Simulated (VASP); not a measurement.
**CoSn2: single point with PBEsol**

CoSn2:

```xyz
6
Lattice="-3.1825 3.1825 2.7285 3.1825 -3.1825 2.7285 3.1825 3.1825 -2.7285" Properties=species:S:1:pos:R:3 pbc="T T T"
Co    0.0000    0.0000    1.3642
Co    0.0000    0.0000    4.0927
Sn    1.0618    4.2443    0.0000
Sn    2.1207    1.0618    0.0000
Sn    2.1207   -1.0618    2.7285
Sn    1.0618    2.1207    2.7285
```

```
Program                : VASP 6.6.1
Task                   : single point
Functional             : PBEsol
Potentials or basis    : VASP PAW PBE potentials, release 64 (Co, Sn_d)
Cutoff                 : 520 eV
k mesh                 : 8 × 8 × 8
Occupations            : gaussian, width 0.1 eV
Spin                   : no spin polarisation
Dipole correction      : no
Further INCAR settings : ALGO = Fast; EDIFF = 1e-06; NBANDS = 46
```

```
Pressure               : -4.1 GPa
Band gap on the k mesh : zero (bands 37 and 38 overlap by 1.49 eV)
```

Forces on the atoms (eV/Å):
```
Co   0.000  0.000  0.000
Co   0.000  0.000  0.000
Sn  -0.002 -0.002  0.000
Sn   0.002 -0.002  0.000
Sn   0.002  0.002  0.000
Sn  -0.002  0.002  0.000
```

Stress tensor (GPa, compression positive):
```
-4.31  0.00  0.00
 0.00 -4.31  0.00
 0.00  0.00 -3.78
```

Levels at points of the mesh, in eV from the Fermi level:
| k point | band 33 | band 34 | band 35 | band 36 | band 37 | band 38 | band 39 | band 40 | band 41 | band 42 |
| --- | --- | --- | --- | --- | --- | --- | --- | --- | --- | --- |
| (0.00, 0.00, 0.00) | -1.84 | -1.26 | -1.08 | -1.02 | -0.55 | -0.55 | 0.38 | 0.42 | 0.42 | 0.69 |
| (0.50, 0.00, 0.00) | -0.97 | -0.97 | -0.68 | -0.68 | 0.21 | 0.21 | 1.85 | 1.85 | 3.20 | 3.20 |
| (0.50, 0.50, 0.00) | -1.33 | -1.07 | -1.02 | -0.66 | -0.55 | 0.70 | 0.78 | 1.26 | 2.81 | 3.62 |
| (0.50, 0.50, 0.50) | -0.82 | -0.65 | -0.65 | 0.13 | 0.27 | 1.64 | 2.57 | 2.69 | 2.69 | 2.83 |

Wall time 11 min on 1 thread of Intel Xeon 8259CL (shared host), peak memory 0.4 GiB.

Caveat: the cell stands under tension; the PAW data sets were made with another functional, which shifts forces and pressure a little; spin-orbit coupling is left out, which moves the levels of the heavy elements; the run has no spin polarisation. Spin polarisation is off, so any magnetic state and its effect on volume and gap are missing.
